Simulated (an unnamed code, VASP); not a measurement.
Two plane-wave programs on Pt

```
CELL_PARAMETERS angstrom
-1.80125 1.62599 1.64240
1.79871 -1.49977 1.51365
1.60470 1.30322 -1.51619
ATOMIC_POSITIONS crystal
Pt 0.00000 0.00000 0.00000
```

Change from the starting cell: cell sheared at random, sigma 0.06, atoms nudged by 0.01 Å; relaxed back.

Alike in both runs: functional PBE; k mesh 16 × 16 × 16; occupations gaussian, width 0.15 eV; no spin polarisation.

The unnamed code relaxed the structure, and its values are those at the end. VASP's run is a single point on that final structure, the one shown.

|  | VASP | unnamed code |
| --- | --- | --- |
| version | VASP 6.6.1 | unnamed code |
| potentials or method | VASP PAW PBE potentials, release 64 (Pt) | scalar-relativistic, plane waves, PAW |
| plane-wave cutoff (eV) | 520 | 420 |
| valence electrons in the cell | 10 | 18 |

```csv
,VASP,unnamed code,unnamed code less VASP
gap on the k mesh at the Fermi level (eV),none,none,-
pressure (GPa),7.4,7.9,+0.52
```

A gap of «none» marks a metal or a gap that the smearing closes. With one functional, cell and mesh, what is left measures potentials, basis and numerics. VASP's potentials hold 10 valence electrons a cell and the unnamed code's 18, so a difference there can come from the potentials and not from the codes. The unnamed code's warnings: stress scf threshold loose.

Spin-orbit coupling is off throughout.

How long it took:

- unnamed code: 37 s of wall time on 1 thread of an AMD EPYC 7R43 (Zen 3), started by `dft run input.yaml --threads 1 --pin off --max-ram 2560MiB --backend cpu --events-out ev --progress --plain --runs-dir out`.

Each time is that of a single run on a shared host, so it is rough. The unnamed code's time covers its whole relaxation. The unnamed code was a development build.
